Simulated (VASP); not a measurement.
# ZnO (P6_3mc) in VASP: notebook

The runs below take ZnO through single point, with PBE.

All numbers are computed with VASP 6.6.1; they aren't measurements. Logs are shortened: lines on timing, memory, paths and dates and some standing lists are left out, and cuts for length are marked.

### 1 The cell of the first run

It takes space group P6_3mc (No. 186, hexagonal). The conventional cell has a = 3.346 Å, b = 3.346 Å, c = 5.046 Å, α = 90.00°, β = 90.00°, γ = 120.00°. Zn (site symmetry 3m) has 4 O at 1.73 to 2.09 Å within 2.3 Å. O (site symmetry 3m) has 4 Zn at 1.73 to 2.09 Å within 2.3 Å.

### 2 Single point, PBE (strained and its atoms moved)

Contents of INCAR:

```
PREC = Accurate
ENCUT = 910
EDIFF = 1E-6
ISMEAR = 0
SIGMA = 0.02
LREAL = F
LASPH = T
NELM = 120
ALGO = Normal
ISIF = 2
LWAVE = F
LCHARG = F
GGA = PE
NBANDS = 26
GGA_COMPAT = F
```

Contents of KPOINTS:

```
regular mesh
0
Gamma
  9 9 6
```

Contents of POSCAR:

```
ZnO
1.0
    3.3460683359      0.0000000000      0.0000000000
   -1.6730341679      2.8977801817      0.0000000000
    0.0000000000      0.0000000000      5.0463850500
Zn O
2 2
Direct
    0.3333333333      0.6666666667      0.0192167262
    0.6666666667      0.3333333333      0.5192167262
    0.3333333333      0.6666666667      0.3628832738
    0.6666666667      0.3333333333      0.8628832738
```

Potentials or basis: VASP PAW PBE potentials, release 64 (Zn, O_h).

Run with:

```
$ cat potpaw_PBE.64/Zn/POTCAR potpaw_PBE.64/O_h/POTCAR > POTCAR
$ mpirun -np 1 vasp_std > vasp.out
```

OUTCAR:

```text
PREC = Accurate
   ENCUT = 910
   EDIFF = 1E-6
   ISMEAR = 0
   LREAL = F
   LASPH = T
   NELM = 120
   ISIF = 2
   GGA = PE

 ion  position               nearest neighbor table
   1  0.333  0.667  0.019-   3 1.73   4 2.09   4 2.09   4 2.09
   2  0.667  0.333  0.519-   4 1.73   3 2.09   3 2.09   3 2.09
   3  0.333  0.667  0.363-   1 1.73   2 2.09   2 2.09   2 2.09
   4  0.667  0.333  0.863-   2 1.73   1 2.09   1 2.09   1 2.09

  LATTYP: Found a hexagonal cell.
 ALAT       =     3.3460683359
 C/A-ratio  =     1.5081536130

  Lattice vectors:

 A1 = (   3.3460683359,   0.0000000000,   0.0000000000)
 A2 = (  -1.6730341679,   2.8977801817,   0.0000000000)
 A3 = (   0.0000000000,   0.0000000000,   5.0463850500)

Analysis of symmetry for initial positions (statically):
=====================================================================
 Subroutine PRICEL returns:
 Original cell was already a primitive cell.

 Routine SETGRP: Setting up the symmetry group for a
 hexagonal supercell.

 Subroutine GETGRP returns: Found 12 space group operations
 (whereof  6 operations were pure point group operations)
 out of a pool of 24 trial point group operations.

The static configuration has the point symmetry C_3v.
 The point group associated with its full space group is C_6v.

Analysis of symmetry for dynamics (positions and initial velocities):
=====================================================================
 Subroutine PRICEL returns:
 Original cell was already a primitive cell.

 Routine SETGRP: Setting up the symmetry group for a
 hexagonal supercell.

 Subroutine GETGRP returns: Found 12 space group operations
 (whereof  6 operations were pure point group operations)
 out of a pool of 24 trial point group operations.

The dynamic configuration has the point symmetry C_3v.
 The point group associated with its full space group is C_6v.

 Subroutine INISYM returns: Found 12 space group operations
 (whereof  6 operations are pure point group operations),
 and found     1 'primitive' translations

----------------------------------------------------------------------------------------

                                     Primitive cell

  volume of cell :      48.9306

  direct lattice vectors                    reciprocal lattice vectors
     3.346068336  0.000000000  0.000000000     0.298858212  0.172545869  0.000000000
    -1.673034168  2.897780182  0.000000000     0.000000000  0.345091738  0.000000000
     0.000000000  0.000000000  5.046385050     0.000000000  0.000000000  0.198161652

  length of vectors
     3.346068336  3.346068336  5.046385050     0.345091738  0.345091738  0.198161652

  position of ions in fractional coordinates (direct lattice)
     0.333333333  0.666666667  0.019216726
     0.666666667  0.333333333  0.519216726
     0.333333333  0.666666667  0.362883274
     0.666666667  0.333333333  0.862883274

  ion indices of the primitive-cell ions
   primitive index   ion index
                 1           1
                 2           2
                 3           3
                 4           4

----------------------------------------------------------------------------------------

 KPOINTS: regular mesh

Automatic generation of k-mesh.
 Grid dimensions read from file:
 generate k-points for:    9    9    6

 Generating k-lattice:

  Cartesian coordinates                     Fractional coordinates (reciprocal lattice)
     0.033206468  0.019171763  0.000000000     0.111111111  0.000000000  0.000000000
     0.000000000  0.038343526  0.000000000     0.000000000  0.111111111  0.000000000
     0.000000000  0.000000000  0.033026942     0.000000000  0.000000000  0.166666667

  Length of vectors
     0.038343526  0.038343526  0.033026942

  Shift w.r.t. Gamma in fractional coordinates (k-lattice)
     0.000000000  0.000000000  0.000000000

 Subroutine IBZKPT returns following result:
 ===========================================

 Found     48 irreducible k-points:

 Following reciprocal coordinates:
            Coordinates               Weight
  0.000000  0.000000  0.000000      1.000000
  0.111111  0.000000  0.000000      6.000000
  0.222222 -0.000000  0.000000      6.000000
  0.333333  0.000000  0.000000      6.000000
  0.444444 -0.000000  0.000000      6.000000
  0.111111  0.111111  0.000000      6.000000
[... 16 lines left out ...]
  0.333333  0.222222  0.166667     24.000000
  0.333333  0.333333  0.166667      4.000000
 [... further k-points ...]
   k-points           NKPTS =     48   k-points in BZ     NKDIM =     48   number of bands    NBANDS=     26
   number of dos      NEDOS =    301   number of ions     NIONS =      4
   total plane-waves  NPLWV =  64800
   dimension x,y,z NGX =    36 NGY =   36 NGZ =   50
   dimension x,y,z NGXF=    72 NGYF=   72 NGZF=  100
   ions per type =               2   2
   NGX,Y,Z   is equivalent  to a cutoff of  17.89, 17.89, 16.47 a.u.
   NGXF,Y,Z  is equivalent  to a cutoff of  35.77, 35.77, 32.94 a.u.
 SYSTEM =  unknown system
   PREC   = accura    normal or accurate (medium, high low for compatibility)
   ISTART =      0    job   : 0-new  1-cont  2-samecut
   ICHARG =      2    charge: 1-file 2-atom 10-const
   ISPIN  =      1    spin polarized calculation?
   LNONCOLLINEAR =      F non collinear calculations
   LSORBIT =      F    spin-orbit coupling
   LASPH  =      T    aspherical Exc in radial PAW
   ENCUT  =  910.0 eV  66.88 Ry    8.18 a.u.   8.23  8.23 12.41*2*pi/ulx,y,z
   NELM   =    120;   NELMIN=  2; NELMDL= -5     # of ELM steps
   EDIFF  = 0.1E-05   stopping-criterion for ELM
   LREAL  =      F    real-space projection
   EDIFFG = 0.1E-04   stopping-criterion for IOM
   NSW    =      0    number of steps for IOM
   IBRION =     -1    ionic relax: 0-MD 1-quasi-New 2-CG
   NFREE  =      0    steps in history (QN), initial steepest desc. (CG)
   ISIF   =      2    stress and relaxation
   ISYM   =      2    0-nonsym 1-usesym 2-fastsym
   POTIM  = 0.5000    time-step for ionic-motion
   TEBEG  =    0.0;   TEEND  =   0.0 temperature during run
   PSTRESS=    0.0 pullay stress
   NELECT =      36.0000    total number of electrons
   NUPDOWN=      -1.0000    fix difference up-down
   EMIN   =  10.00;   EMAX   =-10.00  energy-range for DOS
   EFERMI =   0.00;   METHOD = LEGACY
   ISMEAR =     0;   SIGMA  =   0.02  broadening in eV -4-tet -1-fermi 0-gaus
   EFERMI_NEDOS =   21; number of points for ismear=-14 and -15
   IALGO  =     38    algorithm
   IMIX   =      4    mixing-type and parameters
     AMIX     =   0.40;   BMIX     =  1.00
     AMIX_MAG =   1.60;   BMIX_MAG =  1.00
  volume/ion in A,a.u.               =      12.23        82.55
  Fermi-wavevector in a.u.,A,eV,Ry     =   1.477913  2.792850 29.718199  2.184226
  Thomas-Fermi vector in A             =   2.592258
   LORBIT       =      0    0 simple, 1 ext, 2 COOP (PROOUT), +10 PAW based schemes
   GGA     = PE    functional components
   LHFCALC =     F    Hartree Fock is set to
   AEXX    =    0.0000 exact exchange contribution
   IVDW    =     0    specifies the selected vdW correction
   LEPSILON=     F    determine dielectric tensor
   LRPA    =     F    only Hartree local field effects (RPA)
 non-spin polarized calculation
 Gauss-broadening in eV      SIGMA  =   0.02
  energy-cutoff  :      910.00
  volume of cell :       48.93
 maximum number of plane-waves:      3074
 NGX is ok and might be reduce to    36
   NGX = 17   NGY = 17   NGZ = 25

 number of electron      35.9999996 magnetization

 Free energy of the ion-electron system (eV)
  ---------------------------------------------------
  ext. energy  EPLUGINS =         0.00000000
  ---------------------------------------------------
  free energy    TOTEN  =       -17.04848196 eV

  energy without entropy =      -17.04848196  energy(sigma->0) =      -17.04848196

 E-fermi :   1.5115     XC(G=0): -10.7456

 val. band max:        1.3470589418   @ k =   0.0000   0.0000   0.0000
 cond. band min:       2.1847969680   @ k =   0.0000   0.0000   0.0000
 fundamental gap:      0.8377380262
 Fermi energy:         1.5115243895

 k-point     1 :       0.0000    0.0000    0.0000
  band No.  band energies     occupation
      1     -16.7879      2.00000
      2     -16.0030      2.00000
      3      -4.7855      2.00000
      4      -4.3102      2.00000
      5      -4.3029      2.00000
      6      -4.3029      2.00000
[... 18 lines left out ...]
     25      14.9961      0.00000
     26      17.0721      0.00000

 k-point     2 :       0.1111    0.0000    0.0000
  band No.  band energies     occupation
      1     -16.7312      2.00000
      2     -15.9877      2.00000
      3      -4.7546      2.00000
      4      -4.3651      2.00000
      5      -4.2963      2.00000
      6      -4.2490      2.00000
[... 18 lines left out ...]
     25      15.0205      0.00000
     26      16.6040      0.00000

 k-point     3 :       0.2222   -0.0000    0.0000
  band No.  band energies     occupation
      1     -16.5791      2.00000
      2     -15.9542      2.00000
      3      -4.6820      2.00000
      4      -4.4856      2.00000
      5      -4.2900      2.00000
      6      -4.1715      2.00000
[... 18 lines left out ...]
     25      14.8150      0.00000
     26      15.0515      0.00000

 k-point     4 :       0.3333    0.0000    0.0000
  band No.  band energies     occupation
      1     -16.3830      2.00000
      2     -15.9335      2.00000
      3      -4.6616      2.00000
      4      -4.4946      2.00000
      5      -4.2990      2.00000
      6      -4.1271      2.00000
[... 18 lines left out ...]
     25      13.9819      0.00000
     26      14.6695      0.00000

 k-point     5 :       0.4444   -0.0000    0.0000
  band No.  band energies     occupation
      1     -16.2242      2.00000
      2     -15.9471      2.00000
      3      -4.6579      2.00000
      4      -4.3936      2.00000
      5      -4.3125      2.00000
      6      -4.2027      2.00000
[... 18 lines left out ...]
     25      13.7233      0.00000
     26      14.7608      0.00000

 k-point     6 :       0.1111    0.1111    0.0000
  band No.  band energies     occupation
      1     -16.6267      2.00000
      2     -15.9633      2.00000
      3      -4.6992      2.00000
      4      -4.4266      2.00000
      5      -4.3437      2.00000
      6      -4.1680      2.00000
[... 427 lines left out ...]
 k-point    21 :       0.4444    0.1111    0.1667
  band No.  band energies     occupation
      1     -16.1565      2.00000
      2     -15.9696      2.00000
      3      -4.7016      2.00000
      4      -4.4535      2.00000
      5      -4.3819      2.00000
      6      -4.1724      2.00000
[... 18 lines left out ...]
     25      14.2234      0.00000
     26      14.7244      0.00000

 k-point    22 :       0.2222    0.2222    0.1667
  band No.  band energies     occupation
      1     -16.2592      2.00000
      2     -15.9556      2.00000
      3      -4.6499      2.00000
      4      -4.5310      2.00000
      5      -4.2998      2.00000
      6      -4.2946      2.00000
[... 18 lines left out ...]
     25      13.3821      0.00000
     26      16.2743      0.00000

 k-point    23 :       0.3333    0.2222    0.1667
  band No.  band energies     occupation
      1     -16.1263      2.00000
      2     -15.9759      2.00000
      3      -4.6131      2.00000
      4      -4.4999      2.00000
      5      -4.3819      2.00000
      6      -4.1083      2.00000
[... 18 lines left out ...]
     25      14.1139      0.00000
     26      15.3790      0.00000

 k-point    24 :       0.3333    0.3333    0.1667
  band No.  band energies     occupation
      1     -16.0317      2.00000
      2     -16.0317      2.00000
      3      -4.5758      2.00000
      4      -4.4553      2.00000
      5      -4.4553      2.00000
      6      -3.8887      2.00000
[... 18 lines left out ...]
     25      14.7347      0.00000
     26      15.6656      0.00000

 [... further k-points ...]

------------------------ aborting loop because EDIFF is reached ----------------------------------------

  FORCE on cell =-STRESS in cart. coord.  units (eV):
  Direction    XX          YY          ZZ          XY          YZ          ZX
  --------------------------------------------------------------------------------------
  -------------------------------------------------------------------------------------
  Total       -1.7281550     -1.7281550     13.4513818     -0.0000000      0.0000000      0.0000000
  in kB      -56.5864762    -56.5864762    440.4502407     -0.0000000      0.0000000      0.0000000
  external PRESSURE =     109.0924295 kB  Pullay stress =       0.0000000 kB

 VOLUME and BASIS-vectors are now :
 -----------------------------------------------------------------------------
  energy-cutoff  :      910.00
  volume of cell :       48.93
      direct lattice vectors                 reciprocal lattice vectors
     3.346068336  0.000000000  0.000000000     0.298858212  0.172545869  0.000000000
    -1.673034168  2.897780182  0.000000000     0.000000000  0.345091738  0.000000000
     0.000000000  0.000000000  5.046385050     0.000000000  0.000000000  0.198161652

 POSITION                                       TOTAL-FORCE (eV/Angst)
 -----------------------------------------------------------------------------------
     -0.00000      1.93185      0.09697         0.000000     -0.000000     -3.787591
      1.67303      0.96593      2.62017        -0.000000      0.000000     -3.787591
     -0.00000      1.93185      1.83125        -0.000000      0.000000      3.787591
      1.67303      0.96593      4.35444         0.000000      0.000000      3.787591
 -----------------------------------------------------------------------------------
    total drift:                               -0.000000      0.000001     -0.000403

  FREE ENERGIE OF THE ION-ELECTRON SYSTEM (eV)
  ---------------------------------------------------
  free  energy   TOTEN  =       -17.0484819552 eV

  energy  without entropy=      -17.0484819552  energy(sigma->0) =      -17.04848196
```

It took 59 s on 1 thread of Intel Xeon 6975P-C (Granite Rapids), shared host; peak memory 0.3 GiB.

What came out:

| Quantity | Value |
| --- | --- |
| Free energy | -17.0485 eV |
| Pressure | 10.9 GPa |
| Largest force | 3.788 eV/Å |
| Band gap on the k mesh | 0.84 eV |

Forces on the atoms (eV/Å):
```
Zn   0.000  0.000 -3.788
Zn   0.000  0.000 -3.788
O    0.000  0.000  3.788
O    0.000  0.000  3.788
```

Caveat: the cell differs from its parent crystal (strained and its atoms moved); the cutoff is under 1.25 times the usual one of these potentials, so pressure, stress and relaxed cells hold a basis-set (Pulay) error; the cell stands under pressure; forces of over 1 eV/Å act on the atoms, so gaps and moduli don't describe the material at rest.

### 3 Single point, PBE

Contents of INCAR:

```
SYSTEM = ZnO
PREC = Accurate
ENCUT = 520
EDIFF = 1E-6
ISMEAR = 0
SIGMA = 0.05
LREAL = .False.
LASPH = .True.
NELM = 60
ALGO = Normal
ISIF = 2
LWAVE = .False.
LCHARG = .False.
GGA = PE
NBANDS = 46
```

Contents of KPOINTS:

```
Automatic mesh
0
Gamma
  10 10 10
  0 0 0
```

Contents of POSCAR:

```
ZnO
1.0
   -3.2794753231      0.0000000000      0.0000000000
    0.0000000001      5.6802178818      0.0000000000
    1.6397376615     -2.8401089409     -5.2931304593
Zn O
4 4
Direct
    0.9992486561      0.3325819894      0.9984973122
    0.4992486561      0.8325819894      0.9984973122
    0.2492486561      0.9159153228      0.4984973122
    0.7492486561      0.4159153228      0.4984973122
    0.8097013439      0.1430346772      0.6194026878
    0.3097013439      0.6430346772      0.6194026878
    0.0597013439      0.7263680106      0.1194026878
    0.5597013439      0.2263680106      0.1194026878
```

Potentials or basis: VASP PAW PBE potentials, release 64 (Zn, O).

Run with:

```
$ cat potpaw_PBE.64/Zn/POTCAR potpaw_PBE.64/O/POTCAR > POTCAR
$ mpirun -np 1 vasp_std > vasp.out
```

OUTCAR:

```text
SYSTEM = ZnO
   PREC = Accurate
   ENCUT = 520
   EDIFF = 1E-6
   ISMEAR = 0
   LREAL = .False.
   LASPH = .True.
   NELM = 60
   ISIF = 2
   GGA = PE

 ion  position               nearest neighbor table
   1  0.999  0.333  0.998-   8 2.00   8 2.00   7 2.00   5 2.01
   2  0.499  0.833  0.998-   7 2.00   7 2.00   8 2.00   6 2.01
   3  0.249  0.916  0.498-   5 2.00   5 2.00   6 2.00   7 2.01
   4  0.749  0.416  0.498-   6 2.00   6 2.00   5 2.00   8 2.01
   5  0.810  0.143  0.619-   3 2.00   3 2.00   4 2.00   1 2.01
   6  0.310  0.643  0.619-   4 2.00   4 2.00   3 2.00   2 2.01
   7  0.060  0.726  0.119-   2 2.00   2 2.00   1 2.00   3 2.01
[... 1406 lines left out ...]
  Total        0.5321605      0.5249222      0.5202731      0.0000000      0.0000000      0.0000000
  in kB        8.6471151      8.5294997      8.4539559      0.0000000      0.0000000      0.0000000
  external PRESSURE =       8.5435235 kB  Pullay stress =       0.0000000 kB

 VOLUME and BASIS-vectors are now :
 -----------------------------------------------------------------------------
  energy-cutoff  :      520.00
  volume of cell :       98.60
      direct lattice vectors                 reciprocal lattice vectors
    -3.279475323  0.000000000  0.000000000    -0.304926826  0.000000000 -0.094462059
     0.000000000  5.680217882  0.000000000     0.000000000  0.176049585 -0.094462059
     1.639737662 -2.840108941 -5.293130459     0.000000000  0.000000000 -0.188924117

 POSITION                                       TOTAL-FORCE (eV/Angst)
 -----------------------------------------------------------------------------------
     -1.63974     -0.94670     -5.28518         0.000000      0.000154      0.000612
      0.00000      1.89341     -5.28518         0.000000      0.000154      0.000612
      0.00000      3.78681     -2.63861        -0.000000     -0.000154      0.000612
     -1.63974      0.94670     -2.63861        -0.000000     -0.000154      0.000612
     -1.63974     -0.94670     -3.27858        -0.000000     -0.000003     -0.000612
      0.00000      1.89341     -3.27858        -0.000000     -0.000003     -0.000612
      0.00000      3.78681     -0.63201         0.000000      0.000003     -0.000612
     -1.63974      0.94670     -0.63201         0.000000      0.000003     -0.000612
 -----------------------------------------------------------------------------------
    total drift:                               -0.000142     -0.000036     -0.004364

  FREE ENERGIE OF THE ION-ELECTRON SYSTEM (eV)
  ---------------------------------------------------
  free  energy   TOTEN  =       -35.7219946929 eV

  energy  without entropy=      -35.7219946929  energy(sigma->0) =      -35.72199469
```

It took 16 min on 1 thread of Oxide Virtual Turin-like, shared host; peak memory 0.58 GiB.

Results:

```yaml
Free_energy: -35.7220 eV
Pressure: 0.9 GPa
Band_gap_on_the_k_mesh: 0.73 eV
```

A k mesh can miss the band edges.
